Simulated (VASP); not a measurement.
# PtS2 (P-3m1) in VASP: notebook

PtS2 is run at these levels: revPBE+D4, r2SCAN+D4, RPBE+D4; tasks: single point.

All numbers are computed with VASP 6.6.1; they aren't measurements. Logs are shortened: lines on timing, memory, paths and dates and some standing lists are left out, and cuts for length are marked.

## 1. The cell of the first run

The structure is trigonal, space group P-3m1 (No. 164). Conventional cell: a = 3.576 Å, b = 3.576 Å, c = 4.522 Å, α = 90.00°, β = 90.00°, γ = 120.00°. Within 3.2 Å of Pt (site symmetry -3m) lie 6 S at 2.39 Å. S (site symmetry 3m) has 3 Pt at 2.39 Å and 6 S at 2.95 to 3.18 Å within 3.2 Å.

## 2. Single point, revPBE+D4 (16.70 Å³/atom)

INCAR

```
SYSTEM = PtS2
  ALGO = Normal
  EDIFF = 1E-6
  ENCUT = 500
  GGA = RE
  GGA_COMPAT = .FALSE.
  ISIF = 2
  ISMEAR = 0
  IVDW = 13
  LASPH = .TRUE.
  LCHARG = .FALSE.
  LREAL = .FALSE.
  LWAVE = .FALSE.
  NBANDS = 18
  NELM = 120
  PREC = Accurate
  SIGMA = 0.05
```

KPOINTS

```
k-points
0
G
  8 8 6
  0 0 0
```

POSCAR

```
PtS2
1.0
    3.5764884090      0.0000000001      0.0000000000
   -1.7882442046      3.0973298185      0.0000000000
    0.0000000000      0.0000000000      4.5220905185
Pt S
1 2
Direct
    0.0000000000      0.0000000000      0.0000000000
    0.3333333333      0.6666666667      0.2669294535
    0.6666666667      0.3333333333      0.7330705465
```

Potentials or basis: VASP PAW PBE potentials, release 64 (Pt, S).

Run with:

```sh
> cat potpaw_PBE.64/Pt/POTCAR potpaw_PBE.64/S/POTCAR > POTCAR
> mpirun -np 1 vasp_std > vasp.out
```

OUTCAR:

```text
SYSTEM = PtS2
   EDIFF = 1E-6
   ENCUT = 500
   GGA = RE
   ISIF = 2
   ISMEAR = 0
   IVDW = 13
   LASPH = .TRUE.
   LREAL = .FALSE.
   NELM = 120
   PREC = Accurate

 ion  position               nearest neighbor table
   1  0.000  0.000  0.000-   2 2.39   3 2.39   3 2.39   2 2.39   3 2.39   2 2.39
   2  0.333  0.667  0.267-   1 2.39   1 2.39   1 2.39
   3  0.667  0.333  0.733-   1 2.39   1 2.39   1 2.39

  LATTYP: Found a hexagonal cell.
 ALAT       =     3.5764884090
 C/A-ratio  =     1.2643940093

  Lattice vectors:

 A1 = (   3.5764884090,   0.0000000001,   0.0000000000)
 A2 = (  -1.7882442046,   3.0973298185,   0.0000000000)
 A3 = (   0.0000000000,   0.0000000000,   4.5220905185)

Analysis of symmetry for initial positions (statically):
=====================================================================
 Subroutine PRICEL returns:
 Original cell was already a primitive cell.

 Routine SETGRP: Setting up the symmetry group for a
 hexagonal supercell.

 Subroutine GETGRP returns: Found 12 space group operations
 (whereof 12 operations were pure point group operations)
 out of a pool of 24 trial point group operations.

The static configuration has the point symmetry D_3d.

Analysis of symmetry for dynamics (positions and initial velocities):
=====================================================================
 Subroutine PRICEL returns:
 Original cell was already a primitive cell.

 Routine SETGRP: Setting up the symmetry group for a
 hexagonal supercell.

 Subroutine GETGRP returns: Found 12 space group operations
 (whereof 12 operations were pure point group operations)
 out of a pool of 24 trial point group operations.

The dynamic configuration has the point symmetry D_3d.

 Subroutine INISYM returns: Found 12 space group operations
 (whereof 12 operations are pure point group operations),
 and found     1 'primitive' translations

----------------------------------------------------------------------------------------

                                     Primitive cell

  volume of cell :      50.0937

  direct lattice vectors                    reciprocal lattice vectors
     3.576488409  0.000000000  0.000000000     0.279603870  0.161429370  0.000000000
    -1.788244205  3.097329818  0.000000000    -0.000000000  0.322858739  0.000000000
     0.000000000  0.000000000  4.522090518     0.000000000  0.000000000  0.221136661

  length of vectors
     3.576488409  3.576488409  4.522090518     0.322858739  0.322858739  0.221136661

  position of ions in fractional coordinates (direct lattice)
     0.000000000  0.000000000  0.000000000
     0.333333333  0.666666667  0.266929453
     0.666666667  0.333333333  0.733070547

  ion indices of the primitive-cell ions
   primitive index   ion index
                 1           1
                 2           2
                 3           3

----------------------------------------------------------------------------------------

 KPOINTS: k-points

Automatic generation of k-mesh.
 Grid dimensions read from file:
 generate k-points for:    8    8    6

 Generating k-lattice:

  Cartesian coordinates                     Fractional coordinates (reciprocal lattice)
     0.034950484  0.020178671  0.000000000     0.125000000  0.000000000  0.000000000
    -0.000000000  0.040357342  0.000000000     0.000000000  0.125000000  0.000000000
     0.000000000  0.000000000  0.036856110     0.000000000  0.000000000  0.166666667

  Length of vectors
     0.040357342  0.040357342  0.036856110

  Shift w.r.t. Gamma in fractional coordinates (k-lattice)
     0.000000000  0.000000000  0.000000000

 Subroutine IBZKPT returns following result:
 ===========================================

 Found     50 irreducible k-points:

 Following reciprocal coordinates:
            Coordinates               Weight
  0.000000  0.000000  0.000000      1.000000
  0.125000 -0.000000  0.000000      6.000000
  0.250000 -0.000000  0.000000      6.000000
  0.375000 -0.000000  0.000000      6.000000
  0.500000 -0.000000  0.000000      3.000000
  0.125000  0.125000  0.000000      6.000000
[... 16 lines left out ...]
 -0.125000  0.500000  0.166667     12.000000
  0.250000  0.250000  0.166667     12.000000
 [... further k-points ...]
   k-points           NKPTS =     50   k-points in BZ     NKDIM =     50   number of bands    NBANDS=     18
   number of dos      NEDOS =    301   number of ions     NIONS =      3
   total plane-waves  NPLWV =  28224
   dimension x,y,z NGX =    28 NGY =   28 NGZ =   36
   dimension x,y,z NGXF=    56 NGYF=   56 NGZF=   72
   ions per type =               1   2
   NGX,Y,Z   is equivalent  to a cutoff of  13.02, 13.02, 13.23 a.u.
   NGXF,Y,Z  is equivalent  to a cutoff of  26.03, 26.03, 26.47 a.u.
 SYSTEM =  PtS2
   PREC   = accura    normal or accurate (medium, high low for compatibility)
   ISTART =      0    job   : 0-new  1-cont  2-samecut
   ICHARG =      2    charge: 1-file 2-atom 10-const
   ISPIN  =      1    spin polarized calculation?
   LNONCOLLINEAR =      F non collinear calculations
   LSORBIT =      F    spin-orbit coupling
   LASPH  =      T    aspherical Exc in radial PAW
   ENCUT  =  500.0 eV  36.75 Ry    6.06 a.u.   6.52  6.52  8.24*2*pi/ulx,y,z
   NELM   =    120;   NELMIN=  2; NELMDL= -5     # of ELM steps
   EDIFF  = 0.1E-05   stopping-criterion for ELM
   LREAL  =      F    real-space projection
   EDIFFG = 0.1E-04   stopping-criterion for IOM
   NSW    =      0    number of steps for IOM
   IBRION =     -1    ionic relax: 0-MD 1-quasi-New 2-CG
   NFREE  =      0    steps in history (QN), initial steepest desc. (CG)
   ISIF   =      2    stress and relaxation
   ISYM   =      2    0-nonsym 1-usesym 2-fastsym
   POTIM  = 0.5000    time-step for ionic-motion
   TEBEG  =    0.0;   TEEND  =   0.0 temperature during run
   PSTRESS=    0.0 pullay stress
   NELECT =      22.0000    total number of electrons
   NUPDOWN=      -1.0000    fix difference up-down
   EMIN   =  10.00;   EMAX   =-10.00  energy-range for DOS
   EFERMI =   0.00;   METHOD = LEGACY
   ISMEAR =     0;   SIGMA  =   0.05  broadening in eV -4-tet -1-fermi 0-gaus
   EFERMI_NEDOS =   21; number of points for ismear=-14 and -15
   IALGO  =     38    algorithm
   IMIX   =      4    mixing-type and parameters
     AMIX     =   0.40;   BMIX     =  1.00
     AMIX_MAG =   1.60;   BMIX_MAG =  1.00
  volume/ion in A,a.u.               =      16.70       112.68
  Fermi-wavevector in a.u.,A,eV,Ry     =   1.244384  2.351545 21.068519  1.548492
  Thomas-Fermi vector in A             =   2.378653
   LORBIT       =      0    0 simple, 1 ext, 2 COOP (PROOUT), +10 PAW based schemes
   GGA     = RE    functional components
   LHFCALC =     F    Hartree Fock is set to
   AEXX    =    0.0000 exact exchange contribution
   IVDW    =    13    specifies the selected vdW correction
   LEPSILON=     F    determine dielectric tensor
   LRPA    =     F    only Hartree local field effects (RPA)
 non-spin polarized calculation
 Gauss-broadening in eV      SIGMA  =   0.05
  energy-cutoff  :      500.00
  volume of cell :       50.09
 maximum number of plane-waves:      1295
 NGX is ok and might be reduce to    28

 number of electron      22.0000000 magnetization

 Free energy of the ion-electron system (eV)
  ---------------------------------------------------
  ext. energy  EPLUGINS =         0.00000000
  ---------------------------------------------------
  free energy    TOTEN  =       -14.03420031 eV

  energy without entropy =      -14.03389767  energy(sigma->0) =      -14.03404899

 E-fermi :   8.5917     XC(G=0): -11.1801

 val. band max:        8.3817014906   @ k =   0.0000   0.1250   0.1667
 cond. band min:       8.6282415971   @ k =   0.1250   0.1250   0.5000
 fundamental gap:      0.2465401065
 Fermi energy:         8.5916999771

 k-point     1 :       0.0000    0.0000    0.0000
  band No.  band energies     occupation
      1      -7.6607      2.00000
      2      -3.9312      2.00000
      3       0.7012      2.00000
      4       1.3656      2.00000
      5       1.3656      2.00000
      6       4.2478      2.00000
[... 10 lines left out ...]
     17      15.8531      0.00000
     18      20.8281      0.00000

 k-point     2 :       0.1250   -0.0000    0.0000
  band No.  band energies     occupation
      1      -7.4649      2.00000
      2      -4.0933      2.00000
      3       0.9224      2.00000
      4       1.4954      2.00000
      5       1.6110      2.00000
      6       3.9446      2.00000
[... 10 lines left out ...]
     17      16.3889      0.00000
     18      18.7556      0.00000

 k-point     3 :       0.2500   -0.0000    0.0000
  band No.  band energies     occupation
      1      -6.9196      2.00000
      2      -4.4689      2.00000
      3       1.5030      2.00000
      4       1.8193      2.00000
      5       2.1379      2.00000
      6       2.9589      2.00000
[... 10 lines left out ...]
     17      16.9125      0.00000
     18      17.3870      0.00000

 k-point     4 :       0.3750   -0.0000    0.0000
  band No.  band energies     occupation
      1      -6.1675      2.00000
      2      -4.9100      2.00000
      3       1.2478      2.00000
      4       2.1243      2.00000
      5       2.3388      2.00000
      6       3.3761      2.00000
[... 375 lines left out ...]
      4       1.9706      2.00000
      5       2.8465      2.00000
      6       2.9826      2.00000
[... 10 lines left out ...]
     17      17.8353      0.00000
     18      18.2122      0.00000

 k-point    23 :      -0.1250    0.5000    0.1667
  band No.  band energies     occupation
      1      -5.7780      2.00000
      2      -5.0053      2.00000
      3       0.7412      2.00000
      4       1.7594      2.00000
      5       2.3892      2.00000
      6       3.6443      2.00000
[... 10 lines left out ...]
     17      17.4634      0.00000
     18      19.0288      0.00000

 k-point    24 :       0.2500    0.2500    0.1667
  band No.  band energies     occupation
      1      -5.7641      2.00000
      2      -5.0400      2.00000
      3       1.2805      2.00000
      4       1.7142      2.00000
      5       2.1751      2.00000
      6       3.1508      2.00000
[... 10 lines left out ...]
     17      16.7531      0.00000
     18      18.0702      0.00000

 [... further k-points ...]

------------------------ aborting loop because EDIFF is reached ----------------------------------------

  DFT-D4 for vdW energy calculation

  Edisp (eV):   -2.68316

  FORCE on cell =-STRESS in cart. coord.  units (eV):
  Direction    XX          YY          ZZ          XY          YZ          ZX
  --------------------------------------------------------------------------------------
  -------------------------------------------------------------------------------------
  Total      -0.36084    -0.36084    -0.32127     0.00000    -0.00000    -0.00000
  in kB     -11.54094   -11.54094   -10.27521     0.00000    -0.00000    -0.00000
  external pressure =      -11.12 kB  Pullay stress =        0.00 kB

 VOLUME and BASIS-vectors are now :
 -----------------------------------------------------------------------------
  energy-cutoff  :      500.00
  volume of cell :       50.09
      direct lattice vectors                 reciprocal lattice vectors
     3.576488409  0.000000000  0.000000000     0.279603870  0.161429370  0.000000000
    -1.788244205  3.097329818  0.000000000    -0.000000000  0.322858739  0.000000000
     0.000000000  0.000000000  4.522090518     0.000000000  0.000000000  0.221136661

 POSITION                                       TOTAL-FORCE (eV/Angst)
 -----------------------------------------------------------------------------------
      0.00000      0.00000      0.00000        -0.000000      0.000000      0.000000
     -0.00000      2.06489      1.20708         0.000000      0.000000     -0.058260
      1.78824      1.03244      3.31501        -0.000000     -0.000000      0.058260
 -----------------------------------------------------------------------------------
    total drift:                               -0.000000      0.000000      0.000000

  FREE ENERGIE OF THE ION-ELECTRON SYSTEM (eV)
  ---------------------------------------------------
  free  energy   TOTEN  =       -16.7173625100 eV

  energy  without entropy=      -16.7170598758  energy(sigma->0) =      -16.71721119
```

It took 72 s on 1 thread of Intel Xeon (Emerald Rapids), shared host; peak memory 0.2 GiB.

Results:

```yaml
Free_energy: -16.7174 eV
Pressure: -1.1 GPa
Largest_force: 0.058 eV/Å
Band_gap_on_the_k_mesh: zero (bands 11 and 12 overlap by 0.09 eV)
Dispersion_energy_per_atom: -0.894 eV
```

Forces on the atoms (eV/Å):
```
Pt   0.000  0.000  0.000
S    0.000  0.000 -0.058
S    0.000  0.000  0.058
```

Caveat: the PAW data sets were made with another functional, which shifts forces and pressure a little; spin-orbit coupling is left out, which moves the levels of the heavy elements.

(Continued in part 2 of 2.)

The gap in the log of VASP goes by the Fermi energy; the results here count the filled bands.